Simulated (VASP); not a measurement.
Here is a VASP 6.6.1 calculation.

The input INCAR:

```
PREC     = Accurate       # precision mode
ENCUT    = 500            # plane-wave cutoff, eV
EDIFF    = 1E-6           # SCF threshold, eV
ISMEAR   = -1             # smearing method
SIGMA    = 0.1            # smearing width, eV
LREAL    = False          # projectors in reciprocal space
LASPH    = True           # aspherical terms in the spheres
NELM     = 120            # most SCF steps
ALGO     = Normal         # electronic algorithm
ISIF     = 2              # what is computed and relaxed
LWAVE    = False          # write WAVECAR
LCHARG   = False          # write CHGCAR
NBANDS   = 10             # bands
GGA_COMPAT= False
```

KPOINTS

```
regular mesh
0
Gamma
  14 14 14
```

The input POSCAR:

```
Br
1.0
    0.0000000000      2.2554924193      2.2554924193
    2.2554924193      0.0000000000      2.2554924193
    2.2554924193      2.2554924193      0.0000000000
Br
1
Direct
    0.0000000000      0.0000000000      0.0000000000
```

Potentials or basis: VASP PAW LDA potentials, release 64 (Br).

The run is started by

```console
$ cat potpaw_LDA.64/Br/POTCAR > POTCAR
$ mpirun -np 1 vasp_std > vasp.out
```

Q: Estimate the pressure.

A: 0.1 GPa.

Q: Estimate the band gap on the k mesh.

A: Zero (an odd number of electrons rules out a gap without spin polarisation).

Caveat: an odd number of electrons without spin polarisation forces a metal; a magnetic or distorted state may lie lower.

The LDA single point behind this took 12 s of wall time on one MPI rank of Intel Xeon 8481C. The host was shared, so the time is rough.
